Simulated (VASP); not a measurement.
Wanted: the native input for a VASP 6.6.1 run.

| Item | Value |
| --- | --- |
| Task | single point |
| Functional | PBEsol |
| Potentials or basis | VASP PAW PBE potentials, release 64 (Al, As) |
| Cutoff | 500 eV |
| k mesh | 4 × 4 × 4 |
| Occupations | gaussian, width 0.01 eV |
| Spin | no spin polarisation |
| Dipole correction | no |
| Further INCAR settings | ALGO = Normal; EDIFF = 1e-06; NBANDS = 11 |

The structure of AlAs (gw) lies in POSCAR:

```
AlAs
1.0
    0.0235195337      2.8323462329      2.8088266992
    2.8323462329      0.0235195337      2.8088266992
    2.8558657666      2.8558657666      0.0000000000
Al As
1 1
Direct
    0.0013113816      0.0013113816     -0.0013113816
    0.2486886184      0.2486886184      0.2513113816
```

The input as run:

INCAR

```
SYSTEM = AlAs
ALGO = Normal
EDIFF = 1E-6
ENCUT = 500
GGA = PS
GGA_COMPAT = .FALSE.
ISIF = 2
ISMEAR = 0
LASPH = .TRUE.
LCHARG = .FALSE.
LREAL = .FALSE.
LWAVE = .FALSE.
NBANDS = 11
NELM = 120
PREC = Accurate
SIGMA = 0.01
```

KPOINTS

```
k-points
0
G
  4 4 4
  0 0 0
```

Potentials or basis: VASP PAW PBE potentials, release 64 (Al, As).

Launch:

```sh
$ cat potpaw_PBE.64/Al/POTCAR potpaw_PBE.64/As/POTCAR > POTCAR
$ mpirun -np 1 vasp_std > vasp.out
```

Results of the run:

- Pressure: 1.6 GPa
- Largest force: 0.003 eV/Å
- Band gap on the k mesh: 1.17 eV, indirect (least direct gap 1.95 eV)

Caveat: the k points lie up to 0.48 Å⁻¹ apart; the PAW data sets were made with another functional, which shifts forces and pressure a little.

Wall time 6.6 s on 1 thread of AMD EPYC 9R45 96-Core Processor (Zen 5), with other jobs on the host, peak memory 0.13 GiB.
